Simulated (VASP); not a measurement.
## SnO: single point with PBEsol

SnO:

```
CELL_PARAMETERS angstrom
3.35500 0.00000 0.00000
0.00000 5.67410 0.00000
0.00000 0.00000 4.22197
ATOMIC_POSITIONS crystal
Sn 0.98915 0.20727 0.52013
Sn 0.48675 0.76253 0.98555
O 0.00672 0.89179 0.76031
O 0.48347 0.11684 0.25518
```

```
Program                : VASP 6.6.1
Task                   : single point
Functional             : PBEsol
Potentials or basis    : VASP PAW PBE potentials, release 64 (Sn_d, O)
Cutoff                 : 600 eV
k mesh                 : 4 × 2 × 3
Occupations            : gaussian, width 0.01 eV
Spin                   : no spin polarisation
Dipole correction      : no
Further INCAR settings : ALGO = Normal; EDIFF = 1e-06; NBANDS = 28
```

```yaml
Pressure: 3.3 GPa
Largest_force: 1.911 eV/Å
Band_gap_on_the_k_mesh: 1.45 eV (least direct gap 2.29 eV)
```

Forces on the atoms (eV/Å):
```
Sn  -0.145  1.891  0.230
Sn   0.675 -0.575  1.501
O   -0.812  0.106 -0.837
O    0.282 -1.423 -0.894
```

Stress tensor (GPa, compression positive):
```
 4.54 -0.81  0.92
-0.81  2.41 -3.79
 0.92 -3.79  2.83
```

Levels at points of the mesh, in eV from the valence-band top:
| k point | band 18 | band 19 | band 20 | band 21 | band 22 | band 23 |
| --- | --- | --- | --- | --- | --- | --- |
| (0.00, 0.00, 0.00) | -3.40 | -2.57 | 0.00 | 2.29 | 2.76 | 5.50 |
| (0.50, 0.00, 0.00) | -2.84 | -1.54 | -0.92 | 2.66 | 2.81 | 4.62 |
| (0.00, 0.50, 0.00) | -3.42 | -2.05 | -1.44 | 2.90 | 3.84 | 4.25 |
| (0.50, 0.50, 0.00) | -2.92 | -1.22 | -0.61 | 1.87 | 1.97 | 5.80 |

It took 41 s on 1 thread of Intel Xeon 8481C, on a shared host, peak memory 0.22 GiB.

Caveat: the k points lie up to 0.55 Å⁻¹ apart; the PAW data sets were made with another functional, which shifts forces and pressure a little; spin-orbit coupling is left out, which moves the levels of the heavy elements. A k mesh can miss the band edges.
